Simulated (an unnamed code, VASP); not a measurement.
## AgPdO2: VASP beside the unnamed code

Contents of INCAR:

```
PREC = Accurate
ENCUT = 520
EDIFF = 1E-7
ISMEAR = -1
SIGMA = 0.05
LREAL = False
LASPH = True
NELM = 100
ALGO = Normal
ISIF = 2
LWAVE = False
LCHARG = True
GGA = CA
LELF = True
LVHAR = True
NBANDS = 24
```

KPOINTS

```
regular mesh
0
Gamma
  8 7 5
```

The input POSCAR:

```
AgPdO2
1.0
    3.0045097400      0.0000000000      0.0000000000
    0.0000000000      3.3471709200      0.0000000000
    0.0000000000      0.0000000000      5.4231404900
Ag Pd O
1 1 2
Direct
    0.5000000000      0.5000000000      0.5000000000
   -0.0125000000      0.0000000000      0.0061510632
    0.5125000000      0.0000000000      0.2398914668
    0.5000000000      0.0000000000      0.7539574700
```

Input for the unnamed code:

```yaml
crystal:
  lattice:
    - [3.00450974, 0.0, 0.0]
    - [0.0, 3.34717092, 0.0]
    - [0.0, 0.0, 5.42314049]
  atoms:
    - { symbol: Ag, position: [0.5, 0.5, 0.5] }
    - { symbol: Pd, position: [-0.0125, 0.0, 0.0061510632] }
    - { symbol: O, position: [0.5125, 0.0, 0.2398914668] }
    - { symbol: O, position: [0.5, 0.0, 0.75395747] }
kpoints:
  mp_grid: { grid: [8, 7, 5] }
scf:
  occupations: { method: fermi_dirac, width: 0.05 }
hamiltonian:
  xc: lda
  pseudopotentials: { kind: paw }
output:
  forces: true
  stress: true
  eigenvalues: true
  populations: true
  write_density: true
  write_potential: true
  elf: true
  volumetric_format: npy
```

Change from the starting cell: shortest bond scaled by 0.95, PAW files.

Alike in both runs: task single point; functional LDA; k mesh 8 × 7 × 5; occupations fermi-dirac, width 0.05 eV; no spin polarisation.

```csv
,VASP,unnamed code
version,VASP 6.6.1,unnamed code
potentials or method,"VASP PAW LDA potentials, release 64 (Ag, Pd, O)","PAW with the unnamed code's default frozen-core files, scalar-relativistic"
plane-wave cutoff (eV),520,420
valence electrons in the cell,33,49
```

|  | VASP | unnamed code | unnamed code less VASP |
| --- | --- | --- | --- |
| pressure (GPa) | -6.6 | -6.8 | -0.22 |
| traceless stress, the component that is largest in VASP (GPa) | -2.20 | -2.15 | +0.050 |
| rms of the force components (eV/Å) | 0.706 | 0.688 | -0.0179 |

LDA's correlation is that of Perdew and Zunger in VASP and of Perdew and Wang (1992) in the unnamed code. Atom by atom the forces differ by 0.022 eV/Å (rms over components). VASP's potentials hold 33 valence electrons a cell and the unnamed code's 49, so a difference there can come from the potentials and not from the codes.

How long it took:

|  | VASP | unnamed code |
| --- | --- | --- |
| wall time | not given | 4.3 s |
| run on | 1 core | 1 thread |
| processor | Intel Xeon Platinum 8259CL (Skylake/Cascade Lake) | AMD EPYC 9R45 (Zen 5) |
| launch command | `mpirun -np 1 vasp_std > vasp.out` | `dft run input.yaml --threads 1 --pin off --max-ram 3072MiB --backend cpu --events-out ev --progress --plain --runs-dir out` |

Each run was timed once on a host shared with other jobs, which can slow it. A run may also have computed things that aren't shown. The unnamed code was a development build.
